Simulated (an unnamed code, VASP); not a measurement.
**Re: VASP beside the unnamed code**

The input INCAR:

```
PREC = Accurate ; ENCUT = 520
EDIFF = 1E-7 ; ISMEAR = 0
SIGMA = 0.15 ; LREAL = False
LASPH = True ; NELM = 60
ALGO = Fast ; ISIF = 2
LWAVE = False ; LCHARG = True
LELF = True ; LVHAR = True
NBANDS = 14
```

Contents of KPOINTS:

```
regular mesh
0
Gamma
  21 21 12
```

File POSCAR:

```
Re
1.0
    2.6408962415      0.0000000000      0.0000000000
   -1.3204481208      2.5026198737      0.0000000000
    0.0000000000      0.0000000000      4.4735766300
Re
2
Direct
    0.3333333333      0.6666666667      0.2500000000
    0.6666666667      0.3333333333      0.7500000000
```

Input for the unnamed code:

```yaml
crystal:
  lattice:
    - [2.6408962415, 0.0, 0.0]
    - [-1.3204481208, 2.5026198737, 0.0]
    - [0.0, 0.0, 4.47357663]
  atoms:
    - { symbol: Re, position: [0.3333333333, 0.6666666667, 0.25] }
    - { symbol: Re, position: [0.6666666667, 0.3333333333, 0.75] }
basis:
  ecutwfc: 420
kpoints:
  mp_grid: { grid: [21, 21, 12] }
hamiltonian:
  xc: lda
scf:
  occupations: { method: gaussian, width: 0.15 }
output:
  forces: true
  stress: true
  eigenvalues: true
```

Change from the starting cell: strain -0.0450 x Voigt [1, -1, 0, 0, 0, 0], atoms carried along.

Alike in both runs: task single point; functional LDA; k mesh 21 × 21 × 12; occupations gaussian, width 0.15 eV; no spin polarisation.

|  | VASP | unnamed code |
| --- | --- | --- |
| version | VASP 6.6.1 | unnamed code |
| potentials or method | VASP PAW LDA potentials, release 64 (Re) | scalar-relativistic, plane waves, PAW |
| plane-wave cutoff (eV) | 520 | 420 |
| valence electrons in the cell | 14 | 30 |

VASP gave:

| Item | Value |
| --- | --- |
| gap on the k mesh at the Fermi level (eV) | none |
| pressure (GPa) | -8.4 |
| traceless stress, the component that is largest in VASP (GPa) | 17.37 |
| rms of the force components (eV/Å) | 0.145 |

Question: Estimate the unnamed code's values.

Answer: gap on the k mesh at the Fermi level (eV): none; pressure (GPa): -9.6; traceless stress, the component that is largest in VASP (GPa): 17.48; rms of the force components (eV/Å): 0.146.

LDA's correlation is that of Perdew and Zunger in VASP and of Perdew and Wang (1992) in the unnamed code. Atom by atom the forces differ by 0.001 eV/Å (rms over components). A gap of «none» marks a metal or a gap that the smearing closes. VASP's potentials hold 14 valence electrons a cell and the unnamed code's 30, so a difference there can come from the potentials and not from the codes.

Neither program's run includes spin-orbit coupling.
